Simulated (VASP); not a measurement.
Wanted: the native input for a VASP 6.6.1 run.

```
Task                   : single point
Functional             : PBEsol
Potentials or basis    : VASP PAW PBE potentials, release 64 (Ti_sv, O)
Cutoff                 : 520 eV
k mesh                 : 12 × 12 × 4
Occupations            : gaussian, width 0.1 eV
Spin                   : no spin polarisation
Dipole correction      : no
Further INCAR settings : ALGO = Normal; EDIFF = 1e-06; NBANDS = 91
```

The structure of Ti6O lies in POSCAR:

```
Ti6O
1.0
    4.9485259087      0.0000000000      0.0000000000
   -2.4742629543      4.2855491482      0.0000000000
    0.0000000000      0.0000000000      9.1857298861
Ti O
12 2
Direct
    0.6676011469      1.0014292992      0.1195134349
   -0.0014292992      0.6661718477      0.1195134349
    0.3338281523      0.3323988531      0.1195134349
    1.0014292992      0.6676011469      0.6195134349
    0.6661718477     -0.0014292992      0.6195134349
    0.3323988531      0.3338281523      0.6195134349
    0.3323988531     -0.0014292992      0.8804865651
    1.0014292992      0.3338281523      0.8804865651
    0.6661718477      0.6676011469      0.8804865651
   -0.0014292992      0.3323988531      0.3804865651
    0.3338281523      1.0014292992      0.3804865651
    0.6676011469      0.6661718477      0.3804865651
    0.3333333333      0.6666666667      0.7500000000
    0.6666666667      0.3333333333      0.2500000000
```

One way to write it, as run:

INCAR

```
  PREC = Accurate
  ENCUT = 520
  EDIFF = 1E-6
  ISMEAR = 0
  SIGMA = 0.1
  LREAL = F
  LASPH = T
  NELM = 60
  ALGO = Normal
  ISIF = 2
  LWAVE = F
  LCHARG = F
  GGA = PS
  NBANDS = 91
  KPAR = 2
```

KPOINTS

```
Automatic mesh
0
Gamma
  12 12 4
```

Potentials or basis: VASP PAW PBE potentials, release 64 (Ti_sv, O).

Launch:

```bash
$ cat potpaw_PBE.64/Ti_sv/POTCAR potpaw_PBE.64/O/POTCAR > POTCAR
$ mpirun -np 2 vasp_std > vasp.out
```

It gave:

- Pressure: 9.7 GPa
- Largest force: 0.047 eV/Å
- Band gap on the k mesh: zero (bands 78 and 79 overlap by 0.19 eV)

Caveat: the cell stands under pressure; the PAW data sets were made with another functional, which shifts forces and pressure a little.

Run time: 7.4 min on 2 MPI ranks on Intel(R) Xeon(R) 6975P-C (Granite Rapids), with other jobs on the host, peak memory 0.89 GiB a rank.
